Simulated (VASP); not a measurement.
Here is a VASP 6.6.1 calculation.

The input INCAR:

```
ALGO = Normal ; EDIFF = 1E-8
ENCUT = 520 ; GGA = CA
ISIF = 2 ; ISMEAR = -1
LASPH = T ; LCHARG = F
LEFG = T ; LREAL = F
LWAVE = F ; NBANDS = 16
NELM = 100 ; PREC = Accurate
SIGMA = 0.08
```

KPOINTS

```
k-points
0
Gamma
  9 9 6
```

Contents of POSCAR:

```
Te
1.0
    4.4579994587      0.0445799946      0.0445799946
   -2.1903923216      3.8384507840      0.0163174105
    0.0592500000      0.0592500000      5.9250000000
Te
3
Direct
    0.7450000000      0.0000000000      0.3333333333
    0.0000000000      0.7450000000      0.6666666667
    0.2550000000      0.2550000000      0.0000000000
```

Potentials or basis: VASP PAW LDA potentials, release 64 (Te).

The run is started by

```console
$ cat potpaw_LDA.64/Te/POTCAR > POTCAR
$ mpirun -np 1 vasp_std > vasp.out
```

**Question.** What does it give for the largest force?

**Answer.** 0.620 eV/Å.

**Question.** Predict the band gap on the k mesh.

**Answer.** 0.08 eV.

**Question.** What does it give for the pressure?

**Answer.** -0.1 GPa.

Electric field gradients, principal values (V/Å²):
```tsv
atom	least	middle	greatest (by size)
1 Te	170.174	369.467	-539.642
2 Te	181.303	393.069	-574.372
3 Te	178.204	375.191	-553.395
```

Caveat: the cell differs from its parent crystal (equal xy, yz and zx shear strains of +2 %); the smearing spreads over this small gap; without QUAD_EFG the Cq values of the log hold for a quadrupole moment of 1 mb, not for the nuclei; spin-orbit coupling is left out, which moves the levels of the heavy elements. A k mesh can miss the band edges.

Timing: the VASP run behind this (3 atoms in its input) took 6.8 min on one MPI rank of Intel Xeon Platinum 8259CL (Skylake/Cascade Lake). The host was shared, so the time is rough.
